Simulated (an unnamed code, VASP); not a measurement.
**Zr2TeSe: VASP beside the unnamed code**

```xyz
4
Lattice="4.0004 0.0000 0.0000 0.0000 4.1298 0.0000 0.0000 0.0000 7.0966" Properties=species:S:1:pos:R:3 pbc="T T T"
Zr    2.0002    0.0000    5.4374
Zr    2.0002    0.0000    1.6592
Te    2.0002    2.0649    3.5483
Se    0.0000    0.0000    0.0000
```

Change from the starting cell: species swapped into the CuPtO2 type (Pmmm, No. 47).

Alike in both runs: task relaxation of cell and atoms; functional PBE; k mesh 12 × 12 × 8; occupations gaussian, width 0.1 eV; no spin polarisation.

```csv
,VASP,unnamed code
version,VASP 6.6.1,unnamed code
potentials or method,"VASP PAW PBE potentials, release 64 (Zr_sv, Te, Se)","scalar-relativistic, plane waves, PAW"
plane-wave cutoff (eV),500,420
valence electrons in the cell,36,56
```

```csv
,VASP,unnamed code,unnamed code less VASP
"gap on the k mesh at the Fermi level, each at its own relaxed structure (eV)",none,none,-
relaxed volume (Å³/atom),29.16,29.11,-0.054
relaxed length of the cell vector where the two differ most in proportion (Å),4.100,4.071,-0.0284
```

A gap of «none» marks a metal or a gap that the smearing closes. VASP's potentials hold 36 valence electrons a cell and the unnamed code's 56, so a difference there can come from the potentials and not from the codes.

Spin-orbit coupling is off throughout.

Run times:

- unnamed code: 11 min of wall time on 1 thread of an AMD EPYC 7571, started by `dft run input.yaml --threads 1 --pin off --max-ram 2560MiB --backend cpu --events-out ev --progress --plain --runs-dir out`.

Each run was timed once on a shared host, so it is rough. The unnamed code's time covers its whole relaxation, of 6 steps. The unnamed code was a development build. These times show the scale of the cost.
